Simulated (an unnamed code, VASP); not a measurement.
# Ge: VASP beside the unnamed code

INCAR

```
SYSTEM = Ge
  ALGO = Normal
  EDIFF = 1E-6
  EDIFFG = -0.04
  ENCUT = 600
  GGA = PE
  IBRION = 2
  ISIF = 3
  ISMEAR = 0
  LASPH = .TRUE.
  LCHARG = .FALSE.
  LREAL = .FALSE.
  LWAVE = .FALSE.
  NELM = 80
  NSW = 90
  PREC = Accurate
  SIGMA = 0.1
```

File KPOINTS:

```
k-points
0
G
  4 4 6
  0 0 0
```

POSCAR

```
Ge
1.0
    6.3215242300      0.0000000000      0.0000000000
    0.0000000000      6.3215242300      0.0000000000
    0.0000000000      0.0000000000      2.5053997800
Ge
6
Direct
    0.5000000000      0.5000000000      0.0000000000
    0.0000000000      0.0000000000      0.0000000000
    0.8631799800      0.6368200200      0.0000000000
    0.1368200200      0.3631799800      0.0000000000
    0.6368200200      0.1368200200      0.0000000000
    0.3631799800      0.8631799800      0.0000000000
```

Input for the unnamed code:

```yaml
crystal:
  lattice:
    - [6.32152423, 0.0, 0.0]
    - [0.0, 6.32152423, 0.0]
    - [0.0, 0.0, 2.50539978]
  atoms:
    - { symbol: Ge, position: [0.5, 0.5, 0.0] }
    - { symbol: Ge, position: [0.0, 0.0, 0.0] }
    - { symbol: Ge, position: [0.86317998, 0.63682002, 0.0] }
    - { symbol: Ge, position: [0.13682002, 0.36317998, 0.0] }
    - { symbol: Ge, position: [0.63682002, 0.13682002, 0.0] }
    - { symbol: Ge, position: [0.36317998, 0.86317998, 0.0] }
basis:
  ecutwfc: 420
kpoints:
  mp_grid: { grid: [4, 4, 6] }
hamiltonian:
  xc: pbe
scf:
  occupations: { method: gaussian, width: 0.1 }
  lower_state_search: "off"
output:
  forces: true
  stress: true
  eigenvalues: true
relax:
  adjacent_minimum: "off"
  f_tol: 0.04
  max_steps: 70
  cell: { stress_tol: 0.4 }
```

Alike in both runs: task relaxation of cell and atoms; functional PBE; k mesh 4 × 4 × 6; occupations gaussian, width 0.1 eV; no spin polarisation.

```csv
,VASP,unnamed code
version,VASP 6.6.1,unnamed code
potentials or method,"VASP PAW PBE potentials, release 64 (Ge_d), cutoff 600 eV","scalar-relativistic, plane waves, PAW"
valence electrons in the cell,84,84
```

|  | VASP | unnamed code | unnamed code less VASP |
| --- | --- | --- | --- |
| gap on the k mesh at the Fermi level, each at its own relaxed structure (eV) | none | none | - |
| relaxed volume (Å³/atom) | 20.96 | 20.97 | +0.008 |
| relaxed length of the cell vector where the two differ most in proportion (Å) | 2.773 | 2.767 | -0.0053 |

A gap of «none» marks a metal or a gap that the smearing closes.

The k mesh is coarse, so the values compare programs but aren't converged. Noted on VASP's run: the volume moved by over 15 %.

Time and hardware:

- unnamed code: 79 s of wall time on 1 thread of an Arm Neoverse V1, started by `dft run input.yaml --threads 1 --pin off --max-ram 2048MiB --backend cpu --events-out ev --progress --plain --runs-dir out`.

Each time is that of a single run on a host shared with other jobs, which can slow it. The unnamed code's time covers its whole relaxation, of 8 steps. The unnamed code was a development build. These times show the scale of the cost.
